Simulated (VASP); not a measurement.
A run of VASP 6.6.1 is set up as follows.

INCAR

```
SYSTEM = AlN
PREC = Accurate
ENCUT = 520
EDIFF = 1E-6
ISMEAR = 0
SIGMA = 0.05
LREAL = .False.
LASPH = .True.
NELM = 120
ALGO = Normal
ISIF = 2
LWAVE = .False.
LCHARG = .False.
LDIPOL = .True.
IDIPOL = 3
DIPOL = 0.5 0.5 0.366
GGA = PE
IVDW = 12
NBANDS = 16
GGA_COMPAT = .False.
NELMDL = -8
```

The input KPOINTS:

```
Automatic mesh
0
Gamma
  9 9 1
  0 0 0
```

File POSCAR:

```
AlN
1.0
    3.1210850423      0.0000000000      0.0000000000
   -1.5605425212      2.7029389340      0.0000000000
    0.0000000000      0.0000000000     17.5000000000
Al N
2 2
Direct
    0.3333333333      0.6666666667      0.2571428571
    0.3333333333      1.0000000000      0.4742857143
    0.6666666667      0.3333333333      0.2571428571
    0.6666666667      0.6666666667      0.4742857143
```

Potentials or basis: VASP PAW PBE potentials, release 64 (Al, N).

Launch:

```console
$ cat potpaw_PBE.64/Al/POTCAR potpaw_PBE.64/N/POTCAR > POTCAR
$ mpirun -np 1 vasp_std > vasp.out
```

(1) Predict the dispersion energy per atom.

(2) Predict the largest force.

Results:

(1) -0.128 eV.

(2) 0.128 eV/Å.

Caveat: the cell differs from its parent crystal (layers slid over each other).

Cost: the PBE+D3(BJ) single point behind this (4 atoms in its input) took 2.1 min (wall time) on one MPI rank of Intel Xeon 8481C. The host was shared with other jobs.
